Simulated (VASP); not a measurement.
# Fe (Fd-3m) in VASP: notebook

Fe is run at these levels: revPBE; tasks: single point.

Everything below comes from runs of VASP 6.6.1. Logs are shortened: lines on timing, memory, paths and dates and some standing lists are left out, and cuts for length are marked.

## (1) The cell of the first run

It takes space group Fd-3m (No. 227, cubic). The conventional cell has a = 4.905 Å, b = 4.905 Å, c = 4.905 Å, α = 90.00°, β = 90.00°, γ = 90.00°. Within 2.8 Å of Fe (site symmetry -43m) lie 4 Fe at 2.12 Å.

## (2) Single point, revPBE

INCAR reads:

```
ALGO = Normal
EDIFF = 1E-7
ENCUT = 520
GGA = RE
ISIF = 2
ISMEAR = -1
LASPH = True
LCHARG = False
LREAL = False
LWAVE = False
NBANDS = 15
NELM = 100
PREC = Accurate
SIGMA = 0.1
```

KPOINTS reads:

```
k-points
0
Gamma
  13 13 13
```

POSCAR reads:

```
Fe
1.0
    0.0000000000      2.4526971635      2.4526971635
    2.4526971635      0.0000000000      2.4526971635
    2.4526971635      2.4526971635      0.0000000000
Fe
2
Direct
    0.1250000000      0.1250000000      0.1250000000
    0.8750000000      0.8750000000      0.8750000000
```

Potentials or basis: VASP PAW PBE potentials, release 64 (Fe).

Run with:

```sh
> cat potpaw_PBE.64/Fe/POTCAR > POTCAR
> mpirun -np 1 vasp_std > vasp.out
```

OUTCAR:

```text
EDIFF = 1E-7
   ENCUT = 520
   GGA = RE
   ISIF = 2
   ISMEAR = -1
   LASPH = True
   LREAL = False
   NELM = 100
   PREC = Accurate

 ion  position               nearest neighbor table
   1  0.125  0.125  0.125-   2 2.12   2 2.12   2 2.12   2 2.12
   2  0.875  0.875  0.875-   1 2.12   1 2.12   1 2.12   1 2.12

  LATTYP: Found a face centered cubic cell.
 ALAT       =     4.9053943270

  Lattice vectors:

 A1 = (   0.0000000000,   2.4526971635,   2.4526971635)
 A2 = (   2.4526971635,   0.0000000000,   2.4526971635)
 A3 = (   2.4526971635,   2.4526971635,   0.0000000000)

Analysis of symmetry for initial positions (statically):
=====================================================================
 Subroutine PRICEL returns:
 Original cell was already a primitive cell.

 Routine SETGRP: Setting up the symmetry group for a
 face centered cubic supercell.

 Subroutine GETGRP returns: Found 48 space group operations
 (whereof 12 operations were pure point group operations)
 out of a pool of 48 trial point group operations.

The static configuration has the point symmetry D_3d.
 The point group associated with its full space group is O_h .

Analysis of symmetry for dynamics (positions and initial velocities):
=====================================================================
 Subroutine PRICEL returns:
 Original cell was already a primitive cell.

 Routine SETGRP: Setting up the symmetry group for a
 face centered cubic supercell.

 Subroutine GETGRP returns: Found 48 space group operations
 (whereof 12 operations were pure point group operations)
 out of a pool of 48 trial point group operations.

The dynamic configuration has the point symmetry D_3d.
 The point group associated with its full space group is O_h .

 Subroutine INISYM returns: Found 48 space group operations
 (whereof 12 operations are pure point group operations),
 and found     1 'primitive' translations

----------------------------------------------------------------------------------------

                                     Primitive cell

  volume of cell :      29.5095

  direct lattice vectors                    reciprocal lattice vectors
     0.000000000  2.452697163  2.452697163    -0.203857210  0.203857210  0.203857210
     2.452697163  0.000000000  2.452697163     0.203857210 -0.203857210  0.203857210
     2.452697163  2.452697163  0.000000000     0.203857210  0.203857210 -0.203857210

  length of vectors
     3.468637593  3.468637593  3.468637593     0.353091045  0.353091045  0.353091045
[... 86 lines left out ...]
   NFREE  =      0    steps in history (QN), initial steepest desc. (CG)
   ISIF   =      2    stress and relaxation
   ISYM   =      2    0-nonsym 1-usesym 2-fastsym
   POTIM  = 0.5000    time-step for ionic-motion
   TEBEG  =    0.0;   TEEND  =   0.0 temperature during run
   PSTRESS=    0.0 pullay stress
   NELECT =      16.0000    total number of electrons
   NUPDOWN=      -1.0000    fix difference up-down
   EMIN   =  10.00;   EMAX   =-10.00  energy-range for DOS
   EFERMI =   0.00;   METHOD = LEGACY
   ISMEAR =    -1;   SIGMA  =   0.10  broadening in eV -4-tet -1-fermi 0-gaus
   EFERMI_NEDOS =   21; number of points for ismear=-14 and -15
   IALGO  =     38    algorithm
   IMIX   =      4    mixing-type and parameters
     AMIX     =   0.40;   BMIX     =  1.00
     AMIX_MAG =   1.60;   BMIX_MAG =  1.00
  volume/ion in A,a.u.               =      14.75        99.57
  Fermi-wavevector in a.u.,A,eV,Ry     =   1.334937  2.522666 24.246369  1.782058
  Thomas-Fermi vector in A             =   2.463680
   LORBIT       =      0    0 simple, 1 ext, 2 COOP (PROOUT), +10 PAW based schemes
   GGA     = RE    functional components
   LHFCALC =     F    Hartree Fock is set to
   AEXX    =    0.0000 exact exchange contribution
   IVDW    =     0    specifies the selected vdW correction
   LEPSILON=     F    determine dielectric tensor
   LRPA    =     F    only Hartree local field effects (RPA)
 non-spin polarized calculation
  energy-cutoff  :      520.00
  volume of cell :       29.51
 maximum number of plane-waves:       821
 NGX is ok and might be reduce to    28
   NGX = 13   NGY = 13   NGZ = 13

 number of electron      16.0000001 magnetization

 Free energy of the ion-electron system (eV)
  ---------------------------------------------------
  ext. energy  EPLUGINS =         0.00000000
  ---------------------------------------------------
  free energy    TOTEN  =       -13.20525375 eV

  energy without entropy =      -13.11892455  energy(sigma->0) =      -13.16208915

 E-fermi :   3.5350     XC(G=0): -11.3453

 val. band max:        3.5152143507   @ k =   0.3846   0.0000   0.0000
 cond. band min:       3.5462298649   @ k =   0.2308   0.2308   0.0000
 fundamental gap:      0.0310155141
 Fermi energy:         3.5350413741

 k-point     1 :       0.0000    0.0000    0.0000
  band No.  band energies     occupation
      1      -3.0273      2.00000
      2       0.8669      2.00000
      3       0.8669      2.00000
      4       1.1423      2.00000
      5       1.1423      2.00000
      6       1.1423      2.00000
      7       3.1506      1.95811
      8       3.1506      1.95811
      9       3.1506      1.95811
     10       4.7176      0.00001
     11       4.7176      0.00001
     12      17.6066      0.00000
     13      17.6066      0.00000
     14      17.6066      0.00000
[... 401 lines left out ...]
      2       0.3655      2.00000
      3       1.0958      2.00000
      4       1.1582      2.00000
      5       1.3547      2.00000
      6       1.7475      2.00000
      7       2.3420      1.99999
      8       3.6324      0.54851
      9       3.6473      0.49100
     10       4.4048      0.00033
     11       4.7623      0.00001
     12       6.7550      0.00000
     13      12.1912      0.00000
     14      12.3090      0.00000
     15      15.2876      0.00000

 [... further k-points ...]
[... 5 lines left out ...]
  --------------------------------------------------------------------------------------
  -------------------------------------------------------------------------------------
  Total       -0.2418789     -0.2418789     -0.2418789      0.0000000      0.0000000      0.0000000
  in kB      -13.1324821    -13.1324821    -13.1324821      0.0000000      0.0000000      0.0000000
  external PRESSURE =     -13.1324821 kB  Pullay stress =       0.0000000 kB

 VOLUME and BASIS-vectors are now :
 -----------------------------------------------------------------------------
  energy-cutoff  :      520.00
  volume of cell :       29.51
      direct lattice vectors                 reciprocal lattice vectors
     0.000000000  2.452697163  2.452697163    -0.203857210  0.203857210  0.203857210
     2.452697163  0.000000000  2.452697163     0.203857210 -0.203857210  0.203857210
     2.452697163  2.452697163  0.000000000     0.203857210  0.203857210 -0.203857210

 POSITION                                       TOTAL-FORCE (eV/Angst)
 -----------------------------------------------------------------------------------
      0.61317      0.61317      0.61317        -0.000000      0.000000     -0.000000
      4.29222      4.29222      4.29222         0.000000     -0.000000      0.000000
 -----------------------------------------------------------------------------------
    total drift:                                0.000000     -0.000000     -0.000000

  FREE ENERGIE OF THE ION-ELECTRON SYSTEM (eV)
  ---------------------------------------------------
  free  energy   TOTEN  =       -13.2052537502 eV

  energy  without entropy=      -13.1189245489  energy(sigma->0) =      -13.16208915
```

OSZICAR:

```text
N       E                     dE             d eps       ncg     rms          rms(c)
DAV:   1     0.821164501216E+02    0.82116E+02   -0.70500E+03  2528   0.128E+03
DAV:   2    -0.125836268835E+02   -0.94700E+02   -0.82759E+02  2527   0.234E+02
DAV:   3    -0.147367185635E+02   -0.21531E+01   -0.20718E+01  3010   0.520E+01
DAV:   4    -0.147518610602E+02   -0.15142E-01   -0.15141E-01  2856   0.381E+00
DAV:   5    -0.147521024727E+02   -0.24141E-03   -0.24141E-03  3031   0.470E-01    0.115E+01
DAV:   6    -0.135314405621E+02    0.12207E+01   -0.95981E+00  2989   0.590E+01    0.352E+00
DAV:   7    -0.132202621305E+02    0.31118E+00   -0.12190E+00  3087   0.210E+01    0.139E+00
DAV:   8    -0.132066830763E+02    0.13579E-01   -0.13471E-02  3126   0.173E+00    0.505E-01
DAV:   9    -0.132053281098E+02    0.13550E-02   -0.25931E-03  3372   0.631E-01    0.726E-02
DAV:  10    -0.132052583822E+02    0.69728E-04   -0.96583E-05  2873   0.176E-01    0.147E-02
DAV:  11    -0.132052524142E+02    0.59679E-05   -0.65134E-06  2653   0.328E-02    0.211E-03
DAV:  12    -0.132052529507E+02   -0.53649E-06   -0.80926E-08  2317   0.353E-03    0.138E-03
DAV:  13    -0.132052537368E+02   -0.78614E-06   -0.25037E-08  1428   0.197E-03    0.149E-04
DAV:  14    -0.132052537502E+02   -0.13316E-07   -0.39849E-09  1316   0.656E-04
   1 F= -.13205254E+02 E0= -.13162089E+02  d E =-.863292E-01
```

stdout:

```text
POSCAR found type information on POSCAR Fe
 POSCAR found :  1 types and       2 ions
 scaLAPACK will be used
 -----------------------------------------------------------------------------
|                                                                             |
|                                                                             |
|     You enforced a specific xc type in the INCAR file but a different       |
|     I HOPE YOU KNOW WHAT YOU ARE DOING!                                     |
|                                                                             |
 -----------------------------------------------------------------------------

 LDA part: xc-table for (Slater+PW92), standard interpolation
 POSCAR, INCAR and KPOINTS ok, starting setup
 FFT: planning ... GRIDC
 FFT: planning ... GRID_SOFT
 FFT: planning ... GRID
 WAVECAR not read
 entering main loop
```

Wall time 20 s (1 thread of Intel Xeon Platinum 8559C (Emerald Rapids), shared host); peak memory 0.17 GiB.

What came out:

```
Free energy            : -13.2053 eV
Pressure               : -1.3 GPa
Band gap on the k mesh : zero (band 8 reaches 3.90 eV, above the bottom of band 9 at 3.13 eV)
```

Caveat: the PAW data sets were made with another functional, which shifts forces and pressure a little; the run has no spin polarisation. Spin polarisation is off, so any magnetic state and its effect on volume and gap are missing.

## (3) Single point, revPBE (volume scaled by 1.04)

INCAR reads:

```
PREC = Accurate
ENCUT = 520
EDIFF = 1E-6
ISMEAR = -1
SIGMA = 0.1
LREAL = F
LASPH = T
NELM = 80
ALGO = Normal
ISIF = 2
LWAVE = F
LCHARG = T
GGA = RE
LELF = T
LVHAR = T
NBANDS = 15
```

KPOINTS reads:

```
Automatic mesh
0
Gamma
  13 13 13
```

POSCAR reads:

```
Fe
1.0
    0.0000000000      2.4849731960      2.4849731960
    2.4849731960      0.0000000000      2.4849731960
    2.4849731960      2.4849731960      0.0000000000
Fe
2
Direct
    0.1250000000      0.1250000000      0.1250000000
    0.8750000000      0.8750000000      0.8750000000
```

Potentials or basis: VASP PAW PBE potentials, release 64 (Fe).

Run with:

```sh
> cat potpaw_PBE.64/Fe/POTCAR > POTCAR
> mpirun -np 1 vasp_std > vasp.out
```

It took 19 s on 1 thread of Intel Xeon Platinum 8559C (Emerald Rapids), shared host; peak memory 0.17 GiB.

The run converged. Its results:

```
Free energy            : -13.1768 eV
Pressure               : -6.2 GPa
Band gap on the k mesh : zero (band 8 reaches 3.56 eV, above the bottom of band 9 at 2.84 eV)
```

Levels at points of the mesh, in eV from the Fermi level:
```csv
k point,band 5,band 6,band 7,band 8,band 9,band 10,band 11,band 12
"(0.00, 0.00, 0.00)",-2.29,-2.29,-0.37,-0.37,-0.37,1.11,1.11,13.68
```

Caveat: the PAW data sets were made with another functional, which shifts forces and pressure a little; the run has no spin polarisation.

## (4) Single point, revPBE (volume scaled by 1.08)

INCAR reads:

```
SYSTEM = Fe
ALGO = Normal
EDIFF = 1E-6
ENCUT = 520
GGA = RE
ISIF = 2
ISMEAR = -1
LASPH = .TRUE.
LCHARG = .TRUE.
LELF = .TRUE.
LREAL = .FALSE.
LVHAR = .TRUE.
LWAVE = .FALSE.
NBANDS = 15
NELM = 80
PREC = Accurate
SIGMA = 0.1
```

KPOINTS reads:

```
k-points
0
G
  13 13 13
  0 0 0
```

POSCAR reads:

```
Fe
1.0
    0.0000000000      2.5164318925      2.5164318925
    2.5164318925      0.0000000000      2.5164318925
    2.5164318925      2.5164318925      0.0000000000
Fe
2
Direct
    0.1250000000      0.1250000000      0.1250000000
    0.8750000000      0.8750000000      0.8750000000
```

Potentials or basis: VASP PAW PBE potentials, release 64 (Fe).

Run with:

```sh
> cat potpaw_PBE.64/Fe/POTCAR > POTCAR
> mpirun -np 1 vasp_std > vasp.out
```

OUTCAR:

```text
SYSTEM = Fe
   EDIFF = 1E-6
   ENCUT = 520
   GGA = RE
   ISIF = 2
   ISMEAR = -1
   LASPH = .TRUE.
   LREAL = .FALSE.
   NELM = 80
   PREC = Accurate

 ion  position               nearest neighbor table
   1  0.125  0.125  0.125-   2 2.18   2 2.18   2 2.18   2 2.18
   2  0.875  0.875  0.875-   1 2.18   1 2.18   1 2.18   1 2.18

  LATTYP: Found a face centered cubic cell.
 ALAT       =     5.0328637850

  Lattice vectors:

 A1 = (   0.0000000000,   2.5164318925,   2.5164318925)
 A2 = (   2.5164318925,   0.0000000000,   2.5164318925)
 A3 = (   2.5164318925,   2.5164318925,   0.0000000000)

[... 609 lines left out ...]
     12       5.8763      0.00000
     13      11.0484      0.00000
     14      11.1891      0.00000
     15      14.1810      0.00000

 [... further k-points ...]
[... 5 lines left out ...]
  --------------------------------------------------------------------------------------
  -------------------------------------------------------------------------------------
  Total       -2.0173944     -2.0173944     -2.0173944     -0.0000000     -0.0000000      0.0000000
  in kB     -101.4181879   -101.4181879   -101.4181879     -0.0000000     -0.0000000      0.0000000
  external PRESSURE =    -101.4181879 kB  Pullay stress =       0.0000000 kB

 VOLUME and BASIS-vectors are now :
 -----------------------------------------------------------------------------
  energy-cutoff  :      520.00
  volume of cell :       31.87
      direct lattice vectors                 reciprocal lattice vectors
     0.000000000  2.516431892  2.516431892    -0.198694032  0.198694032  0.198694032
     2.516431892  0.000000000  2.516431892     0.198694032 -0.198694032  0.198694032
     2.516431892  2.516431892  0.000000000     0.198694032  0.198694032 -0.198694032

 POSITION                                       TOTAL-FORCE (eV/Angst)
 -----------------------------------------------------------------------------------
      0.62911      0.62911      0.62911        -0.000000     -0.000000      0.000000
      4.40376      4.40376      4.40376         0.000000      0.000000      0.000000
 -----------------------------------------------------------------------------------
    total drift:                                0.000000     -0.000000     -0.000000

  FREE ENERGIE OF THE ION-ELECTRON SYSTEM (eV)
  ---------------------------------------------------
  free  energy   TOTEN  =       -13.1160313600 eV

  energy  without entropy=      -13.0210830681  energy(sigma->0) =      -13.06855721
```

Wall time 19 s (1 thread of Intel Xeon Platinum 8559C (Emerald Rapids), shared host); peak memory 0.17 GiB.

Results:

```yaml
Free_energy: -13.1160 eV
Pressure: -10.1 GPa
Band_gap_on_the_k_mesh: zero (band 8 reaches 3.25 eV, above the bottom of band 9 at 2.56 eV)
```

Caveat: the PAW data sets were made with another functional, which shifts forces and pressure a little; the run has no spin polarisation.

## (5) Overview

```csv
cell,gap on the mesh (eV),pressure (GPa)
"a = 3.469 Å, angles 60.0°, 2 atoms",none,-1.3
"a = 3.514 Å, angles 60.0°, 2 atoms",none,-6.2
"a = 3.559 Å, angles 60.0°, 2 atoms",none,-10.1
```

Alike in all rows: task single point; level revPBE; potentials or basis VASP PAW PBE potentials, release 64 (Fe); no spin polarisation; k mesh 13 × 13 × 13; cutoff (eV) 520; smearing fermi-dirac 0.1 eV.

Caveats: the PAW data sets were made with another functional, which shifts forces and pressure a little; the run has no spin polarisation.

Total energies depend on the potentials used, so only differences within one code and one set of settings carry meaning.
